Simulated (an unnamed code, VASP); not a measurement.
CdS: VASP beside the unnamed code

Contents of POSCAR:

```
CdS
1.0
    0.0000000000      2.9100000000      2.9100000000
    2.9100000000      0.0000000000      2.9100000000
    2.9100000000      2.9100000000      0.0000000000
Cd S
1 1
Direct
    0.0000000000      0.0000000000      0.0000000000
    0.7044389961      0.7500000000      0.7500000000
```

The input INCAR.step1:

```
ALGO = Normal
EDIFF = 1E-4
ENCUT = 520
GGA = PE
ISMEAR = 0
LASPH = True
LCHARG = False
LREAL = False
LWAVE = True
NBANDS = 16
NELM = 60
PREC = Accurate
SIGMA = 0.05
```

Contents of INCAR.step2:

```
ALGO = Normal
EDIFF = 1E-6
ENCUT = 520
ISIF = 2
ISMEAR = 0
ISTART = 1
LASPH = True
LCHARG = True
LELF = True
LMIXTAU = True
LREAL = False
LVHAR = True
LWAVE = False
METAGGA = R2SCAN
NBANDS = 16
NELM = 60
PREC = Accurate
SIGMA = 0.05
```

The input KPOINTS:

```
k-points
0
Gamma
  8 8 8
```

Input for the unnamed code:

```yaml
crystal:
  lattice:
    - [0.0, 2.91, 2.91]
    - [2.91, 0.0, 2.91]
    - [2.91, 2.91, 0.0]
  atoms:
    - { symbol: Cd, position: [0.0, 0.0, 0.0] }
    - { symbol: S, position: [0.7044389961, 0.75, 0.75] }
basis:
  ecutwfc: 500
kpoints:
  mp_grid: { grid: [8, 8, 8] }
hamiltonian:
  xc: r2scan
scf:
  occupations: { method: gaussian, width: 0.05 }
output:
  forces: true
  stress: true
  eigenvalues: true
```

Change from the starting cell: all S atoms moved +0.188 Å, as atom 2 towards its neighbour atom 2 (S) at 4.115 Å.

Alike in both runs: task single point; functional r2SCAN; k mesh 8 × 8 × 8; occupations gaussian, width 0.05 eV; no spin polarisation.

```csv
,VASP,unnamed code
version,VASP 6.6.1,unnamed code
potentials or method,"VASP PAW PBE potentials, release 64 (Cd, S)","scalar-relativistic, plane waves, PAW"
plane-wave cutoff (eV),520,500
valence electrons in the cell,18,26
```

```csv
,VASP,unnamed code,unnamed code less VASP
gap on the k mesh at the Fermi level (eV),1.61,1.61,+0.001
least direct gap on the mesh (eV),1.61,1.61,+0.001
pressure (GPa),3.2,2.8,-0.37
"traceless stress, the component that is largest in VASP (GPa)",-3.45,-3.35,+0.102
rms of the force components (eV/Å),0.659,0.645,-0.0139
```

VASP's potentials were made for PBE, not for r2SCAN. Atom by atom the forces differ by 0.014 eV/Å (rms over components). With one functional, cell and mesh, what is left measures potentials, basis and numerics. VASP's potentials hold 18 valence electrons a cell and the unnamed code's 26, so a difference there can come from the potentials and not from the codes.

Time and hardware:

- unnamed code: 28 s of wall time on 1 thread of an Arm Neoverse V1, started by `dft run input.yaml --threads 1 --pin off --max-ram 2560MiB --backend cpu --events-out ev --progress --plain --runs-dir out`.

Each time is that of a single run on a shared host, so it is rough. A run may also have computed things that aren't shown. The unnamed code was a development build.
